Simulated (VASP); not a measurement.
A run of VASP 6.6.1:

The input INCAR:

```
PREC = Accurate
ENCUT = 600
EDIFF = 1E-6
ISMEAR = -1
SIGMA = 0.02
LREAL = F
LASPH = T
NELM = 120
ALGO = Normal
ISIF = 2
LWAVE = F
LCHARG = F
GGA = PE
NBANDS = 16
GGA_COMPAT = F
```

File KPOINTS:

```
Automatic mesh
0
Gamma
  12 12 4
```

Contents of POSCAR:

```
BN
1.0
    2.5115144147      0.0000000000      0.0000000000
   -1.2557572074      2.1750352851      0.0000000000
    0.0000000000      0.0000000000      8.3746088299
B N
2 2
Direct
    0.3333333333      0.6666666667      0.2500000000
    0.6666666667      0.3333333333      0.7500000000
    0.3333333333      0.6666666667      0.7500000000
    0.6666666667      0.3333333333      0.2500000000
```

Potentials or basis: VASP PAW PBE potentials, release 64 (B, N).

Launch:

```sh
$ cat potpaw_PBE.64/B/POTCAR potpaw_PBE.64/N/POTCAR > POTCAR
$ mpirun -np 1 vasp_std > vasp.out
```

Hardware: 1 thread of Intel Xeon 8259CL, with other jobs on the host.

**Question.** How long does it take, and how much memory?

**Answer.** Run time: 41 s on 1 thread of Intel Xeon 8259CL, on a shared host, peak memory 0.19 GiB. Counts: scf iterations 13, k points 57.
